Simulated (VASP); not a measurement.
# Ce (Fm-3m) in VASP: further runs

The runs below take Ce through single point, with LDA.

All numbers are computed with VASP 6.6.1; they aren't measurements. Logs are shortened: lines on timing, memory, paths and dates and some standing lists are left out, and cuts for length are marked.

## Step 1: The cell of the first run

It takes space group Fm-3m (No. 225, cubic). Conventional cell: a = 5.246 Å, b = 5.246 Å, c = 5.246 Å, α = 90.00°, β = 90.00°, γ = 90.00°. Within 4.9 Å of Ce (site symmetry m-3m) lie 12 Ce at 3.71 Å.

## Step 2: Single point, LDA (36.09 Å³/atom)

The input, INCAR:

```
ALGO     = Normal         # electronic algorithm
EDIFF    = 1E-6           # SCF threshold, eV
ENCUT    = 500            # plane-wave cutoff, eV
GGA      = CA             # functional
GGA_COMPAT= False        
ISIF     = 2              # what is computed and relaxed
ISMEAR   = -1             # smearing method
LASPH    = True           # aspherical terms in the spheres
LCHARG   = False          # write CHGCAR
LMAXMIX  = 6              # l up to which the mixer works
LREAL    = False          # projectors in reciprocal space
LWAVE    = False          # write WAVECAR
NBANDS   = 12             # bands
NELM     = 200            # most SCF steps
PREC     = Accurate       # precision mode
SIGMA    = 0.1            # smearing width, eV
```

The input, KPOINTS:

```
k-points
0
Gamma
  10 10 10
```

The input, POSCAR:

```
Ce
1.0
    0.0000000000      2.6229124384      2.6229124384
    2.6229124384      0.0000000000      2.6229124384
    2.6229124384      2.6229124384      0.0000000000
Ce
1
Direct
    0.0000000000      0.0000000000      0.0000000000
```

Potentials or basis: VASP PAW LDA potentials, release 64 (Ce).

Started as:

```sh
cat potpaw_LDA.64/Ce/POTCAR > POTCAR
mpirun -np 1 vasp_std > vasp.out
```

OUTCAR:

```text
EDIFF = 1E-6
   ENCUT = 500
   GGA = CA
   ISIF = 2
   ISMEAR = -1
   LASPH = True
   LREAL = False
   NELM = 200
   PREC = Accurate

 ion  position               nearest neighbor table
   1  0.000  0.000  0.000-

  LATTYP: Found a face centered cubic cell.
 ALAT       =     5.2458248768

  Lattice vectors:

 A1 = (   0.0000000000,   2.6229124384,   2.6229124384)
 A2 = (   2.6229124384,   0.0000000000,   2.6229124384)
 A3 = (   2.6229124384,   2.6229124384,   0.0000000000)

Analysis of symmetry for initial positions (statically):
=====================================================================
 Subroutine PRICEL returns:
 Original cell was already a primitive cell.

 Routine SETGRP: Setting up the symmetry group for a
 face centered cubic supercell.

 Subroutine GETGRP returns: Found 48 space group operations
 (whereof 48 operations were pure point group operations)
 out of a pool of 48 trial point group operations.

The static configuration has the point symmetry O_h .

Analysis of symmetry for dynamics (positions and initial velocities):
=====================================================================
 Subroutine PRICEL returns:
 Original cell was already a primitive cell.

 Routine SETGRP: Setting up the symmetry group for a
 face centered cubic supercell.

 Subroutine GETGRP returns: Found 48 space group operations
 (whereof 48 operations were pure point group operations)
 out of a pool of 48 trial point group operations.

The dynamic configuration has the point symmetry O_h .

 Subroutine INISYM returns: Found 48 space group operations
 (whereof 48 operations are pure point group operations),
 and found     1 'primitive' translations

----------------------------------------------------------------------------------------

                                     Primitive cell

  volume of cell :      36.0895

  direct lattice vectors                    reciprocal lattice vectors
     0.000000000  2.622912438  2.622912438    -0.190627789  0.190627789  0.190627789
     2.622912438  0.000000000  2.622912438     0.190627789 -0.190627789  0.190627789
     2.622912438  2.622912438  0.000000000     0.190627789  0.190627789 -0.190627789

  length of vectors
     3.709358343  3.709358343  3.709358343     0.330177017  0.330177017  0.330177017

  position of ions in fractional coordinates (direct lattice)
     0.000000000  0.000000000  0.000000000

  ion indices of the primitive-cell ions
   primitive index   ion index
                 1           1

----------------------------------------------------------------------------------------

 KPOINTS: k-points

Automatic generation of k-mesh.
 Grid dimensions read from file:
 generate k-points for:   10   10   10

 Generating k-lattice:

  Cartesian coordinates                     Fractional coordinates (reciprocal lattice)
    -0.019062779  0.019062779  0.019062779     0.100000000  0.000000000  0.000000000
     0.019062779 -0.019062779  0.019062779     0.000000000  0.100000000  0.000000000
     0.019062779  0.019062779 -0.019062779     0.000000000  0.000000000  0.100000000

  Length of vectors
     0.033017702  0.033017702  0.033017702

  Shift w.r.t. Gamma in fractional coordinates (k-lattice)
     0.000000000  0.000000000  0.000000000

 Subroutine IBZKPT returns following result:
 ===========================================

 Found     47 irreducible k-points:

 Following reciprocal coordinates:
            Coordinates               Weight
  0.000000  0.000000  0.000000      1.000000
  0.100000  0.000000  0.000000      8.000000
  0.200000  0.000000  0.000000      8.000000
  0.300000  0.000000  0.000000      8.000000
  0.400000  0.000000  0.000000      8.000000
  0.500000  0.000000  0.000000      4.000000
[... 16 lines left out ...]
  0.300000  0.300000  0.000000      6.000000
  0.400000  0.300000  0.000000     24.000000
 [... further k-points ...]
   k-points           NKPTS =     47   k-points in BZ     NKDIM =     47   number of bands    NBANDS=     12
   number of dos      NEDOS =    301   number of ions     NIONS =      1
   total plane-waves  NPLWV =  21952
   dimension x,y,z NGX =    28 NGY =   28 NGZ =   28
   dimension x,y,z NGXF=    56 NGYF=   56 NGZF=   56
   ions per type =               1
   NGX,Y,Z   is equivalent  to a cutoff of  12.55, 12.55, 12.55 a.u.
   NGXF,Y,Z  is equivalent  to a cutoff of  25.10, 25.10, 25.10 a.u.
 SYSTEM =  unknown system
   PREC   = accura    normal or accurate (medium, high low for compatibility)
   ISTART =      0    job   : 0-new  1-cont  2-samecut
   ICHARG =      2    charge: 1-file 2-atom 10-const
   ISPIN  =      1    spin polarized calculation?
   LNONCOLLINEAR =      F non collinear calculations
   LSORBIT =      F    spin-orbit coupling
   LASPH  =      T    aspherical Exc in radial PAW
   ENCUT  =  500.0 eV  36.75 Ry    6.06 a.u.   6.76  6.76  6.76*2*pi/ulx,y,z
   NELM   =    200;   NELMIN=  2; NELMDL= -5     # of ELM steps
   EDIFF  = 0.1E-05   stopping-criterion for ELM
   LREAL  =      F    real-space projection
   EDIFFG = 0.1E-04   stopping-criterion for IOM
   NSW    =      0    number of steps for IOM
   IBRION =     -1    ionic relax: 0-MD 1-quasi-New 2-CG
   NFREE  =      0    steps in history (QN), initial steepest desc. (CG)
   ISIF   =      2    stress and relaxation
   ISYM   =      2    0-nonsym 1-usesym 2-fastsym
   POTIM  = 0.5000    time-step for ionic-motion
   TEBEG  =    0.0;   TEEND  =   0.0 temperature during run
   PSTRESS=    0.0 pullay stress
   NELECT =      12.0000    total number of electrons
   NUPDOWN=      -1.0000    fix difference up-down
   EMIN   =  10.00;   EMAX   =-10.00  energy-range for DOS
   EFERMI =   0.00;   METHOD = LEGACY
   ISMEAR =    -1;   SIGMA  =   0.10  broadening in eV -4-tet -1-fermi 0-gaus
   EFERMI_NEDOS =   21; number of points for ismear=-14 and -15
   IALGO  =     38    algorithm
   IMIX   =      4    mixing-type and parameters
     AMIX     =   0.40;   BMIX     =  1.00
     AMIX_MAG =   1.60;   BMIX_MAG =  1.00
  volume/ion in A,a.u.               =      36.09       243.54
  Fermi-wavevector in a.u.,A,eV,Ry     =   1.134161  2.143254 17.501468  1.286322
  Thomas-Fermi vector in A             =   2.270865
   LORBIT       =      0    0 simple, 1 ext, 2 COOP (PROOUT), +10 PAW based schemes
   GGA     = CA    functional components
   LHFCALC =     F    Hartree Fock is set to
   AEXX    =    0.0000 exact exchange contribution
   IVDW    =     0    specifies the selected vdW correction
   LEPSILON=     F    determine dielectric tensor
   LRPA    =     F    only Hartree local field effects (RPA)
 non-spin polarized calculation
  energy-cutoff  :      500.00
  volume of cell :       36.09
 maximum number of plane-waves:       941
   NGX = 13   NGY = 13   NGZ = 13

 number of electron      12.0000000 magnetization

 Free energy of the ion-electron system (eV)
  ---------------------------------------------------
  ext. energy  EPLUGINS =         0.00000000
  ---------------------------------------------------
  free energy    TOTEN  =        -6.39586840 eV

  energy without entropy =       -6.18608220  energy(sigma->0) =       -6.29097530

 E-fermi :   6.1339     XC(G=0): -10.0605

 val. band max:        6.1323340202   @ k =  -0.4000   0.1000   0.0000
 cond. band min:       6.1499007436   @ k =   0.4000   0.2000   0.1000
 fundamental gap:      0.0175667234
 Fermi energy:         6.1338573073

 k-point     1 :       0.0000    0.0000    0.0000
  band No.  band energies     occupation
      1     -28.3380      2.00000
      2     -10.5025      2.00000
      3     -10.5025      2.00000
      4     -10.5025      2.00000
      5       2.8623      2.00000
      6       6.1686      0.82800
      7       6.4487      0.08233
      8       6.4487      0.08233
      9       6.4487      0.08233
     10       6.8486      0.00157
     11       6.8486      0.00157
     12       6.8486      0.00157

 k-point     2 :       0.1000    0.0000    0.0000
  band No.  band energies     occupation
      1     -28.3216      2.00000
      2     -10.6383      2.00000
      3     -10.5185      2.00000
      4     -10.5185      2.00000
      5       3.1550      2.00000
      6       6.1190      1.07400
      7       6.4295      0.09886
      8       6.4610      0.07315
      9       6.4610      0.07315
     10       6.7614      0.00376
     11       6.7614      0.00376
     12       6.8499      0.00155

 k-point     3 :       0.2000    0.0000    0.0000
  band No.  band energies     occupation
      1     -28.2797      2.00000
      2     -10.9773      2.00000
      3     -10.5601      2.00000
      4     -10.5601      2.00000
      5       3.8597      2.00000
      6       6.0596      1.35515
      7       6.3761      0.16293
      8       6.4955      0.05237
      9       6.4955      0.05237
     10       6.6387      0.01276
     11       6.6387      0.01276
     12       6.8531      0.00150

 k-point     4 :       0.3000    0.0000    0.0000
  band No.  band energies     occupation
      1     -28.2271      2.00000
      2     -11.3683      2.00000
      3     -10.6108      2.00000
      4     -10.6108      2.00000
      5       4.4144      2.00000
      6       6.2479      0.48444
      7       6.3301      0.24640
      8       6.5070      0.04679
      9       6.5070      0.04679
     10       6.6143      0.01626
     11       6.6143      0.01626
     12       6.8571      0.00144

 k-point     5 :       0.4000    0.0000    0.0000
  band No.  band energies     occupation
      1     -28.1838      2.00000
      2     -11.6659      2.00000
      3     -10.6511      2.00000
      4     -10.6511      2.00000
      5       4.5075      2.00000
      6       6.2267      0.56643
      7       6.4754      0.06365
      8       6.4754      0.06365
      9       6.5669      0.02598
     10       6.7000      0.00693
     11       6.7000      0.00693
     12       6.8603      0.00140
[... 228 lines left out ...]
      1     -28.1679      2.00000
      2     -11.4885      2.00000
      3     -10.9886      2.00000
      4     -10.6682      2.00000
      5       5.4358      1.99814
      6       6.0175      1.52380
      7       6.3051      0.30582
      8       6.4919      0.05423
      9       6.5849      0.02174
     10       6.5894      0.02081
     11       6.7029      0.00673
     12       6.7813      0.00308

 k-point    22 :      -0.2000    0.2000    0.0000
  band No.  band energies     occupation
      1     -28.2090      2.00000
      2     -11.3041      2.00000
      3     -10.8671      2.00000
      4     -10.6030      2.00000
      5       5.1111      1.99993
      6       5.9892      1.61880
      7       6.1794      0.77637
      8       6.5362      0.03515
      9       6.5410      0.03354
     10       6.5850      0.02173
     11       6.6181      0.01565
     12       6.7928      0.00275

 k-point    23 :       0.3000    0.3000    0.0000
  band No.  band energies     occupation
      1     -28.1905      2.00000
      2     -11.3215      2.00000
      3     -10.8048      2.00000
      4     -10.8048      2.00000
      5       4.7862      2.00000
      6       5.3942      1.99877
      7       6.3769      0.16181
      8       6.5508      0.03047
      9       6.5508      0.03047
     10       6.5988      0.01896
     11       6.6367      0.01302
     12       6.6367      0.01302

 k-point    24 :       0.4000    0.3000    0.0000
  band No.  band energies     occupation
      1     -28.1565      2.00000
      2     -11.4803      2.00000
      3     -10.8981      2.00000
      4     -10.8540      2.00000
      5       4.8171      2.00000
      6       5.3329      1.99934
      7       6.4202      0.10794
      8       6.5345      0.03576
      9       6.5604      0.02771
     10       6.5751      0.02397
     11       6.6699      0.00935
     12       6.6745      0.00893

 [... further k-points ...]

------------------------ aborting loop because EDIFF is reached ----------------------------------------

  FORCE on cell =-STRESS in cart. coord.  units (eV):
  Direction    XX          YY          ZZ          XY          YZ          ZX
  --------------------------------------------------------------------------------------
  -------------------------------------------------------------------------------------
  Total       -2.0778629     -2.0778629     -2.0778629      0.0000000      0.0000000     -0.0000000
  in kB      -92.2456910    -92.2456910    -92.2456910      0.0000000      0.0000000     -0.0000000
  external PRESSURE =     -92.2456910 kB  Pullay stress =       0.0000000 kB

 VOLUME and BASIS-vectors are now :
 -----------------------------------------------------------------------------
  energy-cutoff  :      500.00
  volume of cell :       36.09
      direct lattice vectors                 reciprocal lattice vectors
     0.000000000  2.622912438  2.622912438    -0.190627789  0.190627789  0.190627789
     2.622912438  0.000000000  2.622912438     0.190627789 -0.190627789  0.190627789
     2.622912438  2.622912438  0.000000000     0.190627789  0.190627789 -0.190627789

 POSITION                                       TOTAL-FORCE (eV/Angst)
 -----------------------------------------------------------------------------------
      0.00000      0.00000      0.00000         0.000000      0.000000     -0.000000
 -----------------------------------------------------------------------------------
    total drift:                                0.000000     -0.000000      0.000000

  FREE ENERGIE OF THE ION-ELECTRON SYSTEM (eV)
  ---------------------------------------------------
  free  energy   TOTEN  =        -6.3958684042 eV

  energy  without entropy=       -6.1860822028  energy(sigma->0) =       -6.29097530
```

Run time: 80 s. Hardware: 1 thread of Intel Xeon 8481C, shared host; peak memory 0.16 GiB.

Results:

- Free energy: -6.3959 eV
- Pressure: -9.2 GPa
- Band gap on the k mesh: zero (bands 6 and 7 overlap by 0.26 eV)

Caveat: the cell stands under tension; spin-orbit coupling is left out, which moves the levels of the heavy elements; semilocal functionals describe open f shells poorly, which spoils levels, moments and volumes. Spin polarisation is off, so any magnetic state and its effect on volume and gap are missing.

## Step 3: Single point, LDA, collinear spin, ferromagnetic start

This run uses another cell than the first one, of 32.65 Å³/atom.

The input, INCAR:

```
ALGO = Normal ; EDIFF = 1E-6
ENCUT = 500 ; GGA_COMPAT = False
ISIF = 2 ; ISMEAR = -1
ISPIN = 2 ; LASPH = True
LCHARG = True ; LELF = True
LMAXMIX = 6 ; LORBIT = 11
LREAL = False ; LVHAR = True
LWAVE = False ; MAGMOM = 1
NBANDS = 16 ; NELM = 200
PREC = Accurate ; SIGMA = 0.1
```

KPOINTS is that of step 2.

The input, POSCAR:

```
Ce
1.0
    0.0000000000      2.5368525656      2.5368525656
    2.5368525656      0.0000000000      2.5368525656
    2.5368525656      2.5368525656      0.0000000000
Ce
1
Direct
    0.0000000000      0.0000000000      0.0000000000
```

Potentials or basis: VASP PAW LDA potentials, release 64 (Ce).

Started as:

```sh
cat potpaw_LDA.64/Ce/POTCAR > POTCAR
mpirun -np 1 vasp_std > vasp.out
```

Run time: 2.6 min. Hardware: 1 thread of Intel Xeon 8481C, shared host; peak memory 0.19 GiB.

Results (log left out):

* Free energy: -6.5871 eV
* Pressure: -8.8 GPa
* Band gap on the k mesh: zero (filled and empty bands overlap)
* Net moment: 0.01 μB per cell
* Valence electrons inside the program's atomic spheres: Ce 9.72

Levels at points of the mesh, in eV from the Fermi level:
Spin up:
```tsv
k point	band 3	band 4	band 5	band 6	band 7	band 8	band 9	band 10
(0.00, 0.00, 0.00)	-16.37	-16.37	-3.21	-0.01	0.34	0.34	0.34	0.83
(0.50, 0.00, 0.00)	-16.58	-16.58	-1.76	0.04	0.36	0.36	0.58	0.72
(0.50, 0.50, 0.00)	-16.97	-16.97	-2.10	-1.48	0.41	0.45	0.45	0.51
```
Spin down:
```
           k point  band 4  band 5  band 6  band 7  band 8  band 9
(0.00, 0.00, 0.00)  -16.37   -3.21    0.00    0.35    0.35    0.35
(0.50, 0.00, 0.00)  -16.58   -1.76    0.04    0.37    0.37    0.58
(0.50, 0.50, 0.00)  -16.97   -2.10   -1.47    0.41    0.46    0.46
```

Caveat: the magnetic or orbital state may not be the lowest; the cell stands under tension; the moments typed at the start vanished in this run; spin-orbit coupling is left out, which moves the levels of the heavy elements; semilocal functionals describe open f shells poorly, which spoils levels, moments and volumes.

## Step 4: Single point, LDA, collinear spin, ferromagnetic start

This run uses another cell than the first one, of 34.37 Å³/atom.

The input, INCAR:

```
  ALGO = Normal
  EDIFF = 1E-6
  ENCUT = 500
  GGA = CA
  GGA_COMPAT = F
  ISIF = 2
  ISMEAR = -1
  ISPIN = 2
  LASPH = T
  LCHARG = F
  LMAXMIX = 6
  LORBIT = 11
  LREAL = F
  LWAVE = F
  MAGMOM = 1
  NBANDS = 16
  NELM = 200
  PREC = Accurate
  SIGMA = 0.1
```

KPOINTS is that of step 3.

The input, POSCAR:

```
Ce
1.0
    0.0000000000      2.5806000000      2.5806000000
    2.5806000000      0.0000000000      2.5806000000
    2.5806000000      2.5806000000      0.0000000000
Ce
1
Direct
    0.0000000000      0.0000000000      0.0000000000
```

Started as:

```sh
cat potpaw_LDA.64/Ce/POTCAR > POTCAR
mpirun -np 1 vasp_std > vasp.out
```

Wall time 2.8 min (1 thread of Intel Xeon 8481C, shared host); peak memory 0.19 GiB.

The run converged. Its results:

| Property | Result |
| --- | --- |
| Free energy | -6.4946 eV |
| Pressure | -8.7 GPa |
| Net moment | 0.58 μB per cell |
| Site moments | Ce +0.51 μB |
| Valence electrons inside the program's atomic spheres | Ce 9.68 |

Levels at points of the mesh, in eV from the Fermi level:
Spin up:
| k point | band 3 | band 4 | band 5 | band 6 | band 7 | band 8 | band 9 | band 10 |
| --- | --- | --- | --- | --- | --- | --- | --- | --- |
| (0.00, 0.00, 0.00) | -16.59 | -16.59 | -3.31 | -0.10 | 0.22 | 0.22 | 0.22 | 0.67 |
| (0.50, 0.00, 0.00) | -16.78 | -16.78 | -1.76 | -0.05 | 0.25 | 0.25 | 0.42 | 0.56 |
| (0.50, 0.50, 0.00) | -17.11 | -17.11 | -2.02 | -1.41 | 0.29 | 0.32 | 0.32 | 0.36 |
Spin down:
| k point | band 2 | band 3 | band 4 | band 5 | band 6 | band 7 | band 8 | band 9 | band 10 | band 11 |
| --- | --- | --- | --- | --- | --- | --- | --- | --- | --- | --- |
| (0.00, 0.00, 0.00) | -16.40 | -16.40 | -16.40 | -3.20 | 0.20 | 0.52 | 0.52 | 0.52 | 0.95 | 0.95 |
| (0.50, 0.00, 0.00) | -17.88 | -16.59 | -16.59 | -1.65 | 0.23 | 0.53 | 0.53 | 0.73 | 0.87 | 0.87 |
| (0.50, 0.50, 0.00) | -17.77 | -16.93 | -16.93 | -1.92 | -1.29 | 0.57 | 0.60 | 0.60 | 0.66 | 0.81 |

Caveat: the magnetic or orbital state may not be the lowest; the cell stands under tension; spin-orbit coupling is left out, which moves the levels of the heavy elements; semilocal functionals describe open f shells poorly, which spoils levels, moments and volumes.

## Step 5: Overview

| spin | cell | gap on the mesh (eV) | pressure (GPa) | moment (μB) |
| --- | --- | --- | --- | --- |
| off | a = 3.709 Å, angles 60.0°, 1 atom | none | -9.2 | - |
| collinear, ferromagnetic start | a = 3.588 Å, angles 60.0°, 1 atom | none | -8.8 | 0.01 |
| collinear, ferromagnetic start | a = 3.650 Å, angles 60.0°, 1 atom | none | -8.7 | 0.58 |

Alike in all rows: task single point; level LDA; potentials or basis VASP PAW LDA potentials, release 64 (Ce); k mesh 10 × 10 × 10; cutoff (eV) 500; smearing fermi-dirac 0.1 eV.

Caveats: the cell stands under tension; spin-orbit coupling is left out, which moves the levels of the heavy elements; semilocal functionals describe open f shells poorly, which spoils levels, moments and volumes; the magnetic or orbital state may not be the lowest (at least some runs); the moments typed at the start vanished in this run (at least some runs).

Total energies depend on the potentials used, so only differences within one code and one set of settings carry meaning.
